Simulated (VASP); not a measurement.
Here is a VASP 6.6.1 calculation.

File INCAR:

```
PREC     = Accurate       # precision mode
ENCUT    = 500            # plane-wave cutoff, eV
EDIFF    = 1E-6           # SCF threshold, eV
ISMEAR   = 1              # smearing method
SIGMA    = 0.0213         # smearing width, eV
LREAL    = False          # projectors in reciprocal space
LASPH    = True           # aspherical terms in the spheres
NELM     = 120            # most SCF steps
ALGO     = Normal         # electronic algorithm
ISIF     = 2              # what is computed and relaxed
LWAVE    = False          # write WAVECAR
LCHARG   = True           # write CHGCAR
GGA      = PE             # functional
LELF     = True           # ELF
LVHAR    = True         
NBANDS   = 33             # bands
ISYM     = 0            
GGA_COMPAT= False
```

File KPOINTS:

```
Automatic mesh
0
Gamma
  4 4 4
  0.5 0.5 0.5
```

POSCAR

```
CdTe2Se4
1.0
    0.0000000000      5.6133330000      0.0000000000
    5.6133330000      0.0000000000      0.0000000000
    2.8066660000      2.8066660000     -5.4298360000
Te Se Cd
2 4 1
Direct
    0.7500000000      0.2500000000      0.5000000000
    0.5000000000      0.5000000000      0.0000000000
    0.3738000000      0.4384000000      0.7104000000
    0.5616000000      0.0842000000      0.2896000000
    0.9158000000      0.8512000000      0.7104000000
    0.1488000000      0.6262000000      0.2896000000
    0.0000000000      0.0000000000      0.0000000000
```

Potentials or basis: VASP PAW PBE potentials, release 64 (Te, Se, Cd).

Launch:

```console
$ cat potpaw_PBE.64/Te/POTCAR potpaw_PBE.64/Se/POTCAR potpaw_PBE.64/Cd/POTCAR > POTCAR
$ mpirun -np 1 vasp_std > vasp.out
```

(1) What does it give for the pressure?

(2) What does it give for the largest force?

(3) Predict the band gap on the k mesh.

## Answers

(1) 23.1 GPa.

(2) 3.211 eV/Å.

(3) zero (bands 24 and 25 overlap by 0.54 eV).

Caveat: the cell stands under pressure; semilocal functionals underestimate gaps, and a narrow one can read as zero; spin-orbit coupling is left out, which moves the levels of the heavy elements; forces of over 1 eV/Å act on the atoms, so gaps and moduli don't describe the material at rest.

Timing: the PBE single point behind this (7 atoms in its input) took 7.1 min (wall time) on one MPI rank of Intel Xeon 8481C. The host was shared, so the time is rough.
